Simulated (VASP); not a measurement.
A run of VASP 6.6.1 is set up as follows.

File INCAR:

```
SYSTEM = Ac2TeO2
PREC     = Accurate       ! precision mode
ENCUT    = 600            ! plane-wave cutoff, eV
EDIFF    = 1E-6           ! SCF threshold, eV
ISMEAR   = 0              ! smearing method
SIGMA    = 0.05           ! smearing width, eV
LREAL    = .FALSE.        ! projectors in reciprocal space
LASPH    = .TRUE.         ! aspherical terms in the spheres
NELM     = 200            ! most SCF steps
ALGO     = Normal         ! electronic algorithm
ISIF     = 2              ! what is computed and relaxed
LWAVE    = .FALSE.        ! write WAVECAR
LCHARG   = .FALSE.        ! write CHGCAR
GGA      = PS             ! functional
NBANDS   = 28             ! bands
GGA_COMPAT= .FALSE.      
LMAXMIX  = 6              ! l up to which the mixer works
```

KPOINTS

```
regular mesh
0
G
  6 6 4
  0 0 0
```

POSCAR

```
Ac2TeO2
1.0
    4.2464341583      0.0000000000      0.0000000000
   -2.1232170792      3.6775198565      0.0000000000
    0.0000000000      0.0000000000      7.7540119745
Ac O Te
2 2 1
Direct
    0.3333333333      0.6666666667      0.2992716799
    0.6666666667      0.3333333333      0.7007283201
    0.3333333333      0.6666666667      0.6172960369
    0.6666666667      0.3333333333      0.3827039631
    0.0000000000      0.0000000000      0.0000000000
```

Potentials or basis: VASP PAW PBE potentials, release 64 (Ac, O, Te).

Run with:

```console
$ cat potpaw_PBE.64/Ac/POTCAR potpaw_PBE.64/O/POTCAR potpaw_PBE.64/Te/POTCAR > POTCAR
$ mpirun -np 1 vasp_std > vasp.out
```

Task: Estimate the band gap on the k mesh.

Result: 1.07 eV (least direct gap 1.18 eV).

Task: Estimate the largest force.

Result: 0.006 eV/Å.

Task: Estimate the pressure.

Result: 0.0 GPa.

Forces in eV/Å, atoms in the order of the input:
```
Ac   0.000  0.000 -0.002
Ac   0.000  0.000  0.002
O    0.000  0.000  0.006
O    0.000  0.000 -0.006
Te   0.000  0.000  0.000
```

Caveat: the PAW data sets were made with another functional, which shifts forces and pressure a little; spin-orbit coupling is left out, which moves the levels of the heavy elements. A k mesh can miss the band edges.

Cost: the PBEsol single point behind this (5 atoms in its input) took 2.5 min on one MPI rank of Intel Xeon 6975P-C (Granite Rapids). The host was shared with other jobs.
